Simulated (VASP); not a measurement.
A run of VASP 6.6.1 is set up as follows.

The input INCAR:

```
  ALGO = Normal
  DIPOL = 0.5 0.5 0.384
  EDIFF = 1E-6
  ENCUT = 400
  GGA = PE
  GGA_COMPAT = False
  IDIPOL = 3
  ISIF = 2
  ISMEAR = 0
  IVDW = 12
  LASPH = True
  LCHARG = False
  LDIPOL = True
  LREAL = False
  LWAVE = False
  NBANDS = 35
  NELM = 120
  NELMDL = -8
  PREC = Accurate
  SIGMA = 0.1
```

Contents of KPOINTS:

```
k-points
0
Gamma
  12 12 1
```

Contents of POSCAR:

```
MoSe2
1.0
    3.2339993172      0.0000000000      0.0000000000
   -1.6169996586      2.8007255645      0.0000000000
    0.0000000000      0.0000000000     24.4440464976
Mo Se
2 4
Direct
    0.0000000000      0.0000000000      0.2551137196
    1.0000000000      1.0000000000      0.5121097636
    0.3333333333      0.6666666667      0.3261335332
    0.6666666667      0.3333333333      0.1840939061
    0.6666666667      0.3333333333      0.5831295771
    0.3333333333      0.6666666667      0.4410899501
```

Potentials or basis: VASP PAW PBE potentials, release 64 (Mo_sv, Se).

The run is started by

```sh
$ cat potpaw_PBE.64/Mo_sv/POTCAR potpaw_PBE.64/Se/POTCAR > POTCAR
$ mpirun -np 1 vasp_std > vasp.out
```

Question: What does it give for the dispersion energy per atom?

Answer: -0.425 eV.

Question: Estimate the largest force.

Answer: 1.175 eV/Å.

Forces on the atoms (eV/Å):
```
Mo   0.000  0.000 -0.172
Mo   0.000  0.000  0.172
Se   0.000  0.000 -1.175
Se   0.000  0.000  0.056
Se   0.000  0.000 -0.056
Se   0.000  0.000  1.175
```

Cost: the PBE+D3(BJ) single point behind this (6 atoms in its input) needed 5.8 min of wall time on one MPI rank of Intel Xeon 8481C. The host was shared with other jobs, which can slow a run.
